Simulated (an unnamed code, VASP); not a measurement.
**One calculation of Bi, two programs**

```
Bi
1.0
     2.24768    1.29770    3.82673
    -2.24768    1.29770    3.82673
     0.00000   -2.59539    3.82673
Bi
2
Direct
  0.23724 0.23724 0.23724
  0.76276 0.76276 0.76276
```

Alike in both runs: functional LDA; k mesh 10 × 10 × 10; occupations fermi-dirac, width 0.1 eV; no spin polarisation.

The unnamed code relaxed the structure, and its values are those at the end. VASP's run is a single point on that final structure, the one shown.

|  | VASP | unnamed code |
| --- | --- | --- |
| version | VASP 6.6.1 | unnamed code |
| potentials or method | VASP PAW LDA potentials, release 64 (Bi_d), cutoff 500 eV | plane waves, PAW |
| valence electrons in the cell | 30 | 30 |

|  | VASP | unnamed code | unnamed code less VASP |
| --- | --- | --- | --- |
| pressure (GPa) | 0.1 | 0.0 | -0.11 |
| rms of the force components (eV/Å) | 0.014 | 0.002 | -0.0115 |

LDA's correlation is that of Perdew and Zunger in VASP and of Perdew and Wang (1992) in the unnamed code.

Neither program's run includes spin-orbit coupling.
